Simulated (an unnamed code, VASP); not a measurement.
ZnS in VASP and in the unnamed code

File POSCAR:

```
ZnS
1.0
    0.0000000000      2.7046490548      2.7046490548
    2.7046490548      0.0000000000      2.7046490548
    2.7046490548      2.7046490548      0.0000000000
Zn S
1 1
Direct
    0.0000000000      0.0000000000      0.0000000000
    0.7500000000      0.7500000000      0.7500000000
```

INCAR.step1

```
SYSTEM = ZnS
PREC = Accurate
ENCUT = 520
EDIFF = 1E-5
ISMEAR = 0
SIGMA = 0.05
LREAL = .FALSE.
LASPH = .TRUE.
NELM = 60
ALGO = Normal
ISIF = 2
LWAVE = .TRUE.
LCHARG = .FALSE.
NBANDS = 16
GGA = PE
```

Contents of INCAR.step2:

```
SYSTEM = ZnS
PREC = Accurate
ENCUT = 520
EDIFF = 1E-6
ISMEAR = 0
SIGMA = 0.05
LREAL = .FALSE.
LASPH = .TRUE.
NELM = 60
ALGO = Normal
ISIF = 2
LWAVE = .FALSE.
LCHARG = .FALSE.
GGA = PE
LHFCALC = .TRUE.
AEXX = 0.1
PRECFOCK = Normal
NBANDS = 16
ISTART = 1
```

The input KPOINTS:

```
regular mesh
0
G
  4 4 4
  0 0 0
```

Input for the unnamed code:

```yaml
crystal:
  lattice:
    - [0.0, 2.7046490548, 2.7046490548]
    - [2.7046490548, 0.0, 2.7046490548]
    - [2.7046490548, 2.7046490548, 0.0]
  atoms:
    - { symbol: Zn, position: [0.0, 0.0, 0.0] }
    - { symbol: S, position: [0.75, 0.75, 0.75] }
basis:
  ecutwfc: 420
  ecutrho_ratio: 4
kpoints:
  mp_grid: { grid: [4, 4, 4] }
hamiltonian:
  xc: { exchange: pbe, correlation: pbe, exx: { coeff: 0.1 } }
scf:
  occupations: { method: gaussian, width: 0.05 }
  n_extra_bands: 9
output:
  forces: true
  stress: true
  eigenvalues: true
  populations: true
  dos: { projected: true, de: 0.02 }
```

Alike in both runs: task single point; functional PBE-based global hybrid with a share of 0.1 of exact exchange; k mesh 4 × 4 × 4; occupations gaussian, width 0.05 eV; no spin polarisation.

|  | VASP | unnamed code |
| --- | --- | --- |
| version | VASP 6.6.1 | unnamed code |
| potentials or method | VASP PAW PBE potentials, release 64 (Zn, S) | scalar-relativistic, plane waves, PAW |
| plane-wave cutoff (eV) | 520 | 420 |
| valence electrons in the cell | 18 | 18 |

|  | VASP | unnamed code | unnamed code less VASP |
| --- | --- | --- | --- |
| gap on the k mesh at the Fermi level (eV) | 2.87 | 2.85 | -0.017 |
| least direct gap on the mesh (eV) | 2.87 | 2.85 | -0.017 |
| pressure (GPa) | 1.3 | 1.3 | -0.01 |

VASP's potentials were made for PBE, not for PBE-based global hybrid. The functional is the same, so the differences come from potentials, cutoffs and numerics. The unnamed code's warnings: stress exchange threshold loose, stress scf threshold loose.

The k mesh is coarse, so the values compare programs but aren't converged.

Cost of the runs:

|  | VASP | unnamed code |
| --- | --- | --- |
| wall time | not given | 2.9 s |
| run on | 1 core | 4 threads |
| processor | AMD EPYC 9R45 (Zen 5) | Arm Neoverse V2 |
| launch command | `mpirun -np 1 vasp_std > vasp.out` | `dft run input.yaml --threads 4 --pin off --max-ram 8192MiB --backend cpu --events-out ev --progress --plain --runs-dir out` |

Each run was timed once on a shared host, so it is rough. A run may also have computed things that aren't shown. The unnamed code was a development build.
